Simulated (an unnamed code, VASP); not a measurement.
Two plane-wave programs on PbO

```xyz
2
Lattice="3.1794 -0.0911 0.0000 -0.0911 3.1794 0.0000 0.0000 0.0000 3.1794" Properties=species:S:1:pos:R:3 pbc="T T T"
Pb    0.0000    0.0000    0.0000
O     1.5441    1.5441    1.5897
```

Change from the starting cell: shear_xy strain -5.7%.

Alike in both runs: task single point; functional HSE06; k mesh 6 × 6 × 6; occupations fermi-dirac, width 0.02 eV; no spin polarisation.

```csv
,VASP,unnamed code
version,VASP 6.6.1,unnamed code
potentials or method,"VASP PAW PBE potentials, release 64 (Pb_d, O)","plane waves, PAW"
plane-wave cutoff (eV),520,420
valence electrons in the cell,20,20
```

VASP gave:

| Item | Value |
| --- | --- |
| pressure (GPa) | -0.5 |
| traceless stress, the component that is largest in VASP (GPa) | -0.21 |

Q: What did the unnamed code give for the same quantities?

A: Pressure (GPa): -0.6; traceless stress, the component that is largest in VASP (GPa): -0.24.

The functional is the same, so the differences come from potentials, cutoffs and numerics. The unnamed code's warnings: stress exchange threshold loose, stress scf threshold loose.

Neither program's run includes spin-orbit coupling.
